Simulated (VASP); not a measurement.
The system is Hf5H2.

```xyz
14
Lattice="3.1500 0.0000 0.0000 -1.5750 2.7280 0.0000 0.0000 0.0000 25.2000" Properties=species:S:1:pos:R:3 pbc="T T T"
Hf    0.0000    1.8187    1.2600
Hf    1.5750    0.9093    3.7800
Hf    0.0000    1.8187   11.3400
Hf    1.5750    0.9093    8.8200
Hf    0.0000    1.8187    6.3000
Hf    1.5750    0.9093   23.9400
Hf    0.0000    1.8187   21.4200
Hf    1.5750    0.9093   13.8600
Hf    0.0000    1.8187   16.3800
Hf    1.5750    0.9093   18.9000
H     0.0000    1.8187    3.1500
H     0.0000    1.8187    9.4500
H     1.5750    0.9093   22.0500
H     1.5750    0.9093   15.7500
```

| Quantity | Value |
| --- | --- |
| Program | VASP 6.6.1 |
| Task | relaxation of cell and atoms |
| Functional | PBE |
| Potentials or basis | VASP PAW PBE potentials, release 64 (Hf_pv, H) |
| Cutoff | 600 eV |
| k mesh | 6 × 6 × 1 |
| Occupations | gaussian, width 0.2 eV |
| Spin | no spin polarisation |

At the start: pressure 13.3 GPa; volume 15.47 Å³/atom.

Problem. How do energy, volume and symmetry change on relaxing?

Solution. Over 9 steps the energy falls by 93.7 meV/atom and the volume is 16.93 Å³/atom (+9.4 %); space group P6_3/mmc (No. 194, to 0.1 Å) before and after.

Step by step:
```
step  energy change (eV)  largest force (eV/Å)  pressure (GPa)  volume (Å³)
   1              0.0000                1.5238           13.26       216.55
   2             -0.5950                0.3467           -8.63       259.15
   3             -1.1230                0.6039           -1.28       240.39
   4             -1.1232                0.6126           -1.05       239.90
   5             -1.2341                0.4270           -0.19       237.76
   6             -1.2733                0.2413            0.82       235.67
   7             -1.2996                0.1632           -0.46       238.15
   8             -1.3001                0.1593           -0.64       238.52
   9             -1.3113                0.0588            0.04       236.95
```

Final structure:
```yaml
crystal:
  lattice:
    - [3.21181, 0.00000, 0.00000]
    - [-1.60590, 2.78151, 0.00000]
    - [0.00000, 0.00000, 26.52347]
  atoms:
    - { symbol: Hf, position: [0.33333, 0.66667, 0.04689] }
    - { symbol: Hf, position: [0.66667, 0.33333, 0.15481] }
    - { symbol: Hf, position: [0.33333, 0.66667, 0.45311] }
    - { symbol: Hf, position: [0.66667, 0.33333, 0.34519] }
    - { symbol: Hf, position: [0.33333, 0.66667, 0.25000] }
    - { symbol: Hf, position: [0.66667, 0.33333, 0.95311] }
    - { symbol: Hf, position: [0.33333, 0.66667, 0.84519] }
    - { symbol: Hf, position: [0.66667, 0.33333, 0.54689] }
    - { symbol: Hf, position: [0.33333, 0.66667, 0.65481] }
    - { symbol: Hf, position: [0.66667, 0.33333, 0.75000] }
    - { symbol: H, position: [0.33333, 0.66667, 0.12362] }
    - { symbol: H, position: [0.33333, 0.66667, 0.37638] }
    - { symbol: H, position: [0.66667, 0.33333, 0.87638] }
    - { symbol: H, position: [0.66667, 0.33333, 0.62362] }
```

Caveat: the k points lie up to 0.38 Å⁻¹ apart in the final cell, too coarse for converged energies and pressures of a metal; the relaxation stopped at a loose force limit of 0.08 eV/Å, so its end isn't a converged minimum.

Timing: the PBE cell relaxation behind this (14 atoms in its input) took 24 min (wall time) on one MPI rank of Intel Xeon 6975P-C (Granite Rapids). Launch command: `mpirun -np 1 vasp_std > vasp.out`. The host was shared with other jobs, which can slow a run.
